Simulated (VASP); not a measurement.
## ThGe3: single point with PBEsol

ThGe3:

```
Th Ge
1.0
    -2.09178    2.09178    4.79253
     2.09178   -2.09178    4.79253
     2.09178    2.09178   -4.79253
Th Ge
1 3
Direct
  0.00000 0.00000 0.00000
  0.50000 0.50000 0.00000
  0.75000 0.25000 0.50000
  0.25000 0.75000 0.50000
```

```
Program             : VASP 6.6.1
Task                : single point
Functional          : PBEsol
Potentials or basis : VASP PAW PBE potentials, release 64 (Th, Ge_d)
Cutoff              : 520 eV
k mesh              : 10 × 10 × 10
Occupations         : gaussian, width 0.05 eV
Spin                : no spin polarisation
```

```yaml
Pressure: 0.1 GPa
Band_gap_on_the_k_mesh: zero (bands 27 and 28 overlap by 1.04 eV)
```

Stress tensor (GPa, compression positive):
```
0.03 0.00 0.00
0.00 0.03 0.00
0.00 0.00 0.26
```

Levels at points of the mesh, in eV from the Fermi level:
```
           k point  band 24  band 25  band 26  band 27  band 28  band 29  band 30  band 31
(0.00, 0.00, 0.00)    -2.81    -2.81    -2.40    -0.34    -0.34     2.30     2.50     2.57
(0.50, 0.00, 0.00)    -2.64    -1.30    -0.20    -0.10    -0.10     0.12     0.64     2.31
(0.50, 0.50, 0.00)    -3.84    -2.42    -1.84     0.25     1.22     1.65     2.55     2.61
(0.50, 0.50, 0.50)    -2.26    -1.29     0.30     0.48     0.48     1.03     1.11     1.42
```

Run time: 5.1 min on 1 thread of Intel(R) Xeon(R) 6975P-C (Granite Rapids), on a shared host, peak memory 0.45 GiB.

Caveat: the PAW data sets were made with another functional, which shifts forces and pressure a little; spin-orbit coupling is left out, which moves the levels of the heavy elements.
